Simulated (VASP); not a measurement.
A run of VASP 6.6.1:

Contents of INCAR:

```
SYSTEM = Te
ALGO = Normal ; EDIFF = 1E-7
ENCUT = 520 ; GGA = PS
ISIF = 2 ; ISMEAR = -1
LASPH = .True. ; LCHARG = .False.
LREAL = .False. ; LWAVE = .False.
NBANDS = 13 ; NELM = 80
PREC = Accurate ; SIGMA = 0.1
```

File KPOINTS:

```
k-points
0
Gamma
  10 10 10
  0 0 0
```

File POSCAR:

```
Te
1.0
    0.0000000000      2.9428865435      2.9428865435
    2.9428865435      0.0000000000      2.9428865435
    2.9428865435      2.9428865435      0.0000000000
Te
2
Direct
   -0.1250000000     -0.1250000000     -0.1250000000
    0.1250000000      0.1250000000      0.1250000000
```

Potentials or basis: VASP PAW PBE potentials, release 64 (Te).

The run is started by

```sh
$ cat potpaw_PBE.64/Te/POTCAR > POTCAR
$ mpirun -np 1 vasp_std > vasp.out
```

Hardware: 1 thread of Intel(R) Xeon(R) Platinum 8488C (Sapphire Rapids) (shared host).

**Question.** How long does it take, and how much memory?

**Answer.** Wall time 17 s on 1 thread of Intel(R) Xeon(R) Platinum 8488C (Sapphire Rapids), on a shared host, peak memory 0.18 GiB. Counts: scf iterations 12, k points 47.
